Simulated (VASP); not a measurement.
# Sc3SnB (Pm-3m) in VASP: further runs

Runs on Sc3SnB. Level: LDA. Tasks: relaxation of cell and atoms.

All numbers are computed with VASP 6.6.1; they aren't measurements. Logs are shortened: lines on timing, memory, paths and dates and some standing lists are left out, and cuts for length are marked.

## (1) The cell of the first run

Symmetry: Pm-3m, No. 221, cubic system. Conventional cell: a = 4.570 Å, b = 4.570 Å, c = 4.570 Å, α = 90.00°, β = 90.00°, γ = 90.00°. Sn (site symmetry m-3m) has 12 Sc at 3.23 Å and 8 B at 3.96 Å within 4.3 Å. Within 3.0 Å of B (site symmetry m-3m) lie 6 Sc at 2.29 Å. Within 3.0 Å of Sc (site symmetry 4/mmm) lie 2 B at 2.29 Å.

## (2) Relaxation of cell and atoms, LDA

INCAR reads:

```
SYSTEM = Sc3SnB
PREC = Accurate
ENCUT = 500
EDIFF = 1E-7
ISMEAR = 0
SIGMA = 0.05
LREAL = .False.
LASPH = .True.
NELM = 120
ALGO = Normal
ISIF = 3
LWAVE = .False.
LCHARG = .False.
IBRION = 2
NSW = 80
EDIFFG = -0.03
GGA_COMPAT = .False.
NELMIN = 4
```

KPOINTS reads:

```
Automatic mesh
0
Gamma
  5 5 5
  0 0 0
```

POSCAR reads:

```
Sc3SnB
1.0
    4.5700000000      0.0000000000      0.0000000000
    0.0000000000      4.5700000000      0.0000000000
    0.0000000000      0.0000000000      4.5700000000
Sn B Sc
1 1 3
Direct
    0.0000000000      0.0000000000      0.0000000000
    0.5000000000      0.5000000000      0.5000000000
    0.5000000000      0.5000000000      0.0000000000
    0.0000000000      0.5000000000      0.5000000000
    0.5000000000      0.0000000000      0.5000000000
```

Potentials or basis: VASP PAW LDA potentials, release 64 (Sn_d, B, Sc_sv).

On the command line:

```sh
$ cat potpaw_LDA.64/Sn_d/POTCAR potpaw_LDA.64/B/POTCAR potpaw_LDA.64/Sc_sv/POTCAR > POTCAR
$ mpirun -np 1 vasp_std > vasp.out
```

OUTCAR:

```text
SYSTEM = Sc3SnB
   PREC = Accurate
   ENCUT = 500
   EDIFF = 1E-7
   ISMEAR = 0
   LREAL = .False.
   LASPH = .True.
   NELM = 120
   ISIF = 3
   IBRION = 2
   NSW = 80
   EDIFFG = -0.03
   NELMIN = 4

 ion  position               nearest neighbor table
   1  0.000  0.000  0.000-   3 3.23   4 3.23   5 3.23   4 3.23   5 3.23   3 3.23   4 3.23   4 3.23
                             3 3.23   5 3.23   5 3.23   3 3.23
   2  0.500  0.500  0.500-   3 2.29   4 2.29   5 2.29   3 2.29   5 2.29   4 2.29
   3  0.500  0.500  0.000-   2 2.29   2 2.29   4 3.23   5 3.23   1 3.23   4 3.23   5 3.23   1 3.23
                             5 3.23   5 3.23   1 3.23   4 3.23   4 3.23   1 3.23
   4  0.000  0.500  0.500-   2 2.29   2 2.29   3 3.23   5 3.23   1 3.23   3 3.23   1 3.23   5 3.23
                             1 3.23   1 3.23   3 3.23   5 3.23   3 3.23   5 3.23
   5  0.500  0.000  0.500-   2 2.29   2 2.29   3 3.23   4 3.23   1 3.23   3 3.23   1 3.23   3 3.23
                             4 3.23   3 3.23   1 3.23   4 3.23   1 3.23   4 3.23

  LATTYP: Found a simple cubic cell.
 ALAT       =     4.5700000000

  Lattice vectors:

 A1 = (   4.5700000000,   0.0000000000,   0.0000000000)
 A2 = (   0.0000000000,   4.5700000000,   0.0000000000)
 A3 = (   0.0000000000,   0.0000000000,   4.5700000000)

Analysis of symmetry for initial positions (statically):
=====================================================================
 Subroutine PRICEL returns:
 Original cell was already a primitive cell.

 Routine SETGRP: Setting up the symmetry group for a
 simple cubic supercell.

 Subroutine GETGRP returns: Found 48 space group operations
 (whereof 48 operations were pure point group operations)
 out of a pool of 48 trial point group operations.

The static configuration has the point symmetry O_h .

Analysis of symmetry for dynamics (positions and initial velocities):
=====================================================================
 Subroutine PRICEL returns:
 Original cell was already a primitive cell.

 Routine SETGRP: Setting up the symmetry group for a
 simple cubic supercell.

 Subroutine GETGRP returns: Found 48 space group operations
 (whereof 48 operations were pure point group operations)
 out of a pool of 48 trial point group operations.

The dynamic configuration has the point symmetry O_h .

 Subroutine INISYM returns: Found 48 space group operations
 (whereof 48 operations are pure point group operations),
 and found     1 'primitive' translations

----------------------------------------------------------------------------------------

                                     Primitive cell

  volume of cell :      95.4440

  direct lattice vectors                    reciprocal lattice vectors
     4.570000000  0.000000000  0.000000000     0.218818381  0.000000000  0.000000000
     0.000000000  4.570000000  0.000000000     0.000000000  0.218818381  0.000000000
     0.000000000  0.000000000  4.570000000     0.000000000  0.000000000  0.218818381

  length of vectors
     4.570000000  4.570000000  4.570000000     0.218818381  0.218818381  0.218818381

  position of ions in fractional coordinates (direct lattice)
     0.000000000  0.000000000  0.000000000
     0.500000000  0.500000000  0.500000000
     0.500000000  0.500000000  0.000000000
     0.000000000  0.500000000  0.500000000
     0.500000000  0.000000000  0.500000000

  ion indices of the primitive-cell ions
   primitive index   ion index
                 1           1
                 2           2
                 3           3
                 4           4
                 5           5

----------------------------------------------------------------------------------------

 KPOINTS: Automatic mesh

Automatic generation of k-mesh.
 Grid dimensions read from file:
 generate k-points for:    5    5    5

 Generating k-lattice:

  Cartesian coordinates                     Fractional coordinates (reciprocal lattice)
     0.043763676  0.000000000  0.000000000     0.200000000  0.000000000  0.000000000
     0.000000000  0.043763676  0.000000000     0.000000000  0.200000000  0.000000000
     0.000000000  0.000000000  0.043763676     0.000000000  0.000000000  0.200000000

  Length of vectors
     0.043763676  0.043763676  0.043763676

  Shift w.r.t. Gamma in fractional coordinates (k-lattice)
     0.000000000  0.000000000  0.000000000

 Subroutine IBZKPT returns following result:
 ===========================================

 Found     10 irreducible k-points:

 Following reciprocal coordinates:
            Coordinates               Weight
  0.000000  0.000000  0.000000      1.000000
  0.200000  0.000000  0.000000      6.000000
  0.400000  0.000000  0.000000      6.000000
  0.200000  0.200000  0.000000     12.000000
  0.400000  0.200000  0.000000     24.000000
  0.400000  0.400000  0.000000     12.000000
  0.200000  0.200000  0.200000      8.000000
  0.400000  0.200000  0.200000     24.000000
  0.400000  0.400000  0.200000     24.000000
  0.400000  0.400000  0.400000      8.000000
   k-points           NKPTS =     10   k-points in BZ     NKDIM =     10   number of bands    NBANDS=     30
   number of dos      NEDOS =    301   number of ions     NIONS =      5
   total plane-waves  NPLWV =  46656
   dimension x,y,z NGX =    36 NGY =   36 NGZ =   36
   dimension x,y,z NGXF=    72 NGYF=   72 NGZF=   72
   ions per type =               1   1   3
   NGX,Y,Z   is equivalent  to a cutoff of  13.10, 13.10, 13.10 a.u.
   NGXF,Y,Z  is equivalent  to a cutoff of  26.19, 26.19, 26.19 a.u.
 SYSTEM =  Sc3SnB
   PREC   = accura    normal or accurate (medium, high low for compatibility)
   ISTART =      0    job   : 0-new  1-cont  2-samecut
   ICHARG =      2    charge: 1-file 2-atom 10-const
   ISPIN  =      1    spin polarized calculation?
   LNONCOLLINEAR =      F non collinear calculations
   LSORBIT =      F    spin-orbit coupling
   LASPH  =      T    aspherical Exc in radial PAW
   ENCUT  =  500.0 eV  36.75 Ry    6.06 a.u.   8.33  8.33  8.33*2*pi/ulx,y,z
   NELM   =    120;   NELMIN=  4; NELMDL= -5     # of ELM steps
   EDIFF  = 0.1E-06   stopping-criterion for ELM
   LREAL  =      F    real-space projection
   EDIFFG = -.3E-01   stopping-criterion for IOM
   NSW    =     80    number of steps for IOM
   IBRION =      2    ionic relax: 0-MD 1-quasi-New 2-CG
   NFREE  =      1    steps in history (QN), initial steepest desc. (CG)
   ISIF   =      3    stress and relaxation
   ISYM   =      2    0-nonsym 1-usesym 2-fastsym
   POTIM  = 0.5000    time-step for ionic-motion
   TEBEG  =    0.0;   TEEND  =   0.0 temperature during run
   PSTRESS=    0.0 pullay stress
   NELECT =      50.0000    total number of electrons
   NUPDOWN=      -1.0000    fix difference up-down
   EMIN   =  10.00;   EMAX   =-10.00  energy-range for DOS
   EFERMI =   0.00;   METHOD = LEGACY
   ISMEAR =     0;   SIGMA  =   0.05  broadening in eV -4-tet -1-fermi 0-gaus
   EFERMI_NEDOS =   21; number of points for ismear=-14 and -15
   IALGO  =     38    algorithm
   IMIX   =      4    mixing-type and parameters
     AMIX     =   0.40;   BMIX     =  1.00
     AMIX_MAG =   1.60;   BMIX_MAG =  1.00
  volume/ion in A,a.u.               =      19.09       128.82
  Fermi-wavevector in a.u.,A,eV,Ry     =   1.319721  2.493910 23.696753  1.741662
  Thomas-Fermi vector in A             =   2.449598
   LORBIT       =      0    0 simple, 1 ext, 2 COOP (PROOUT), +10 PAW based schemes
   GGA     = CA    functional components
   LHFCALC =     F    Hartree Fock is set to
   AEXX    =    0.0000 exact exchange contribution
   IVDW    =     0    specifies the selected vdW correction
   LEPSILON=     F    determine dielectric tensor
   LRPA    =     F    only Hartree local field effects (RPA)
 conjugate gradient relaxation of ions
 non-spin polarized calculation
 Gauss-broadening in eV      SIGMA  =   0.05
  energy-cutoff  :      500.00
  volume of cell :       95.44
 maximum number of plane-waves:      2469
 NGX is ok and might be reduce to    36

--------------------------------------- Ionic step        1  -------------------------------------------

 number of electron      50.0000029 magnetization

 Free energy of the ion-electron system (eV)
  ---------------------------------------------------
  ext. energy  EPLUGINS =         0.00000000
  ---------------------------------------------------
  free energy    TOTEN  =       -35.33286410 eV

  energy without entropy =      -35.33096345  energy(sigma->0) =      -35.33191378

------------------------ aborting loop because EDIFF is reached ----------------------------------------

  FORCE on cell =-STRESS in cart. coord.  units (eV):
  Direction    XX          YY          ZZ          XY          YZ          ZX
  --------------------------------------------------------------------------------------
  -------------------------------------------------------------------------------------
  Total       -0.5121682     -0.5121682     -0.5121682      0.0000000     -0.0000000     -0.0000000
  in kB       -8.5975470     -8.5975470     -8.5975470      0.0000000     -0.0000000     -0.0000000
  external PRESSURE =      -8.5975470 kB  Pullay stress =       0.0000000 kB
[... 63 lines left out ...]
  energy  without entropy=      -35.3323760094  energy(sigma->0) =      -35.33335712

--------------------------------------- Ionic step        3  -------------------------------------------

 number of electron      50.0000033 magnetization

 Free energy of the ion-electron system (eV)
  ---------------------------------------------------
  ext. energy  EPLUGINS =         0.00000000
  ---------------------------------------------------
  free energy    TOTEN  =       -35.33523657 eV

  energy without entropy =      -35.33329885  energy(sigma->0) =      -35.33426771

 E-fermi :   5.4125     XC(G=0): -10.9394

 val. band max:        5.3851374934   @ k =   0.0000   0.0000   0.0000
 cond. band min:       5.4976561013   @ k =   0.2000   0.0000   0.0000
 fundamental gap:      0.1125186079
 Fermi energy:         5.4124999656

 k-point     1 :       0.0000    0.0000    0.0000
  band No.  band energies     occupation
      1     -42.9473      2.00000
      2     -42.8675      2.00000
      3     -42.8675      2.00000
      4     -22.1025      2.00000
      5     -22.1025      2.00000
      6     -22.1025      2.00000
[... 351 lines left out ...]
  FREE ENERGIE OF THE ION-ELECTRON SYSTEM (eV)
  ---------------------------------------------------
  free  energy   TOTEN  =       -35.3352365738 eV

  energy  without entropy=      -35.3332988455  energy(sigma->0) =      -35.33426771

 reached required accuracy - stopping structural energy minimisation
```

Wall time 80 s (1 thread of Intel Xeon 8481C, shared host); peak memory 0.19 GiB.

Results:

```
Free energy                           : -35.3352 eV
Relaxed volume                        : 18.91 Å³/atom
Relaxed cell                          : a = 4.556 Å, b = 4.556 Å, c = 4.556 Å, α = 90.00°, β = 90.00°, γ = 90.00°
Space group after relaxing (to 0.1 Å) : Pm-3m (No. 221)
Energy gained by relaxing             : 0.5 meV/atom
Ionic steps                           : 3
Pressure after relaxing               : 0.0 GPa
Band gap on the k mesh                : zero (filled and empty bands touch)
```

Step by step:
| step | energy change (eV) | largest force (eV/Å) | pressure (GPa) | volume (Å³) |
| --- | --- | --- | --- | --- |
| 1 | 0.0000 | 0.0000 | -0.86 | 95.44 |
| 2 | -0.0015 | 0.0000 | 0.54 | 94.04 |
| 3 | -0.0024 | 0.0000 | 0.00 | 94.57 |

Final structure:
```cif
data_structure
_symmetry_space_group_name_H-M 'P 1'
_symmetry_Int_Tables_number 1
_cell_length_a 4.5560
_cell_length_b 4.5560
_cell_length_c 4.5560
_cell_angle_alpha 90.000
_cell_angle_beta 90.000
_cell_angle_gamma 90.000
_cell_volume 94.57
loop_
_atom_site_label
_atom_site_type_symbol
_atom_site_fract_x
_atom_site_fract_y
_atom_site_fract_z
_atom_site_occupancy
Sn1 Sn 0.00000 0.00000 0.00000 1
B1 B 0.50000 0.50000 0.50000 1
Sc1 Sc 0.50000 0.50000 0.00000 1
Sc2 Sc 0.00000 0.50000 0.50000 1
Sc3 Sc 0.50000 0.00000 0.50000 1
```

Caveat: spin-orbit coupling is left out, which moves the levels of the heavy elements.

## (3) Relaxation of cell and atoms, LDA

This run uses another cell than the first one, of 18.86 Å³/atom.

INCAR reads:

```
PREC = Accurate
ENCUT = 500
EDIFF = 1E-7
ISMEAR = 0
SIGMA = 0.05
LREAL = F
LASPH = T
NELM = 120
ALGO = Normal
ISIF = 3
LWAVE = F
LCHARG = F
GGA = CA
IBRION = 2
NSW = 80
EDIFFG = -0.03
GGA_COMPAT = F
NELMIN = 4
```

KPOINTS reads:

```
regular mesh
0
Gamma
  5 5 5
```

POSCAR, as its differences from that of step 2:

```diff
@@ -2,5 +2,5 @@
 1.0
-    4.5700000000      0.0000000000      0.0000000000
-    0.0000000000      4.5700000000      0.0000000000
-    0.0000000000      0.0000000000      4.5700000000
+    4.5518481567      0.0000000000      0.0000000000
+    0.0000000000      4.5518481567      0.0000000000
+    0.0000000000      0.0000000000      4.5518481567
 Sn B Sc
```

Potentials or basis: VASP PAW LDA potentials, release 64 (Sn_d, B, Sc_sv).

On the command line:

```sh
$ cat potpaw_LDA.64/Sn_d/POTCAR potpaw_LDA.64/B/POTCAR potpaw_LDA.64/Sc_sv/POTCAR > POTCAR
$ mpirun -np 1 vasp_std > vasp.out
```

It took 37 s on 1 thread of Intel Xeon (Emerald Rapids), shared host; peak memory 0.19 GiB.

It converged, with:

```
Free energy                           : -35.3347 eV
Relaxed volume                        : 18.95 Å³/atom
Relaxed cell                          : a = 4.559 Å, b = 4.559 Å, c = 4.559 Å, α = 90.00°, β = 90.00°, γ = 90.00°
Space group after relaxing (to 0.1 Å) : Pm-3m (No. 221)
Energy gained by relaxing             : 0.0 meV/atom
Ionic steps                           : 2
Pressure after relaxing               : -0.2 GPa
Band gap on the k mesh                : zero (filled and empty bands touch)
```

Step by step:
```tsv
step	energy change (eV)	largest force (eV/Å)	pressure (GPa)	volume (Å³)
1	0.0000	0.0000	0.26	94.31
2	-0.0001	0.0000	-0.17	94.73
```

Final structure:
```
CELL_PARAMETERS angstrom
4.55863 0.00000 0.00000
0.00000 4.55863 0.00000
0.00000 0.00000 4.55863
ATOMIC_POSITIONS crystal
Sn 0.00000 0.00000 0.00000
B 0.50000 0.50000 0.50000
Sc 0.50000 0.50000 0.00000
Sc 0.00000 0.50000 0.50000
Sc 0.50000 0.00000 0.50000
```

Levels at points of the mesh, in eV from the Fermi level:
| k point | band 21 | band 22 | band 23 | band 24 | band 25 | band 26 | band 27 | band 28 | band 29 | band 30 |
| --- | --- | --- | --- | --- | --- | --- | --- | --- | --- | --- |
| (0.00, 0.00, 0.00) | -0.75 | -0.75 | -0.56 | -0.56 | -0.03 | -0.03 | -0.03 | 2.56 | 2.56 | 2.56 |

Caveat: spin-orbit coupling is left out, which moves the levels of the heavy elements.

The gap in the log of VASP goes by the Fermi energy; the results here count the filled bands.